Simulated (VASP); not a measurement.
A run of VASP 6.6.1 is set up as follows.

File INCAR:

```
ALGO     = Normal         # electronic algorithm
EDIFF    = 1E-7           # SCF threshold, eV
ENCUT    = 520            # plane-wave cutoff, eV
GGA      = PE             # functional
ISIF     = 2              # what is computed and relaxed
ISMEAR   = -1             # smearing method
LASPH    = T              # aspherical terms in the spheres
LCHARG   = F              # write CHGCAR
LREAL    = F              # projectors in reciprocal space
LWAVE    = F              # write WAVECAR
NBANDS   = 23             # bands
NELM     = 80             # most SCF steps
PREC     = Accurate       # precision mode
SIGMA    = 0.05           # smearing width, eV
```

Contents of KPOINTS:

```
k-points
0
Gamma
  8 8 8
```

POSCAR

```
RbBr3
1.0
   -2.2585671000      2.2585671000      6.4370042300
    2.2585671000     -2.2585671000      6.4370042300
    2.2585671000      2.2585671000     -6.4370042300
Rb Br
1 3
Direct
   -0.0003300000     -0.0126120000     -0.0081140000
    0.5032280000      0.5091500000      0.0140500000
    0.2586110000      0.7421660000      0.5009350000
    0.7467820000      0.2512390000      0.4994080000
```

Potentials or basis: VASP PAW PBE potentials, release 64 (Rb_sv, Br).

Run with:

```sh
$ cat potpaw_PBE.64/Rb_sv/POTCAR potpaw_PBE.64/Br/POTCAR > POTCAR
$ mpirun -np 1 vasp_std > vasp.out
```

Question: Predict the largest force.

Answer: 0.302 eV/Å.

Question: What does it give for the band gap on the k mesh?

Answer: Zero (bands 15 and 16 overlap by 0.99 eV).

Question: Estimate the pressure.

Answer: 0.8 GPa.

Stress tensor (GPa, compression positive):
```
 0.61  0.04 -0.01
 0.04  0.67  0.00
-0.01  0.00  1.15
```

Caveat: the cell differs from its parent crystal (atoms moved at random).

Timing: the PBE single point behind this (4 atoms in its input) took 24 min (wall time) on one MPI rank of AMD EPYC 9R45 (Zen 5). The host was shared with other jobs, which can slow a run.
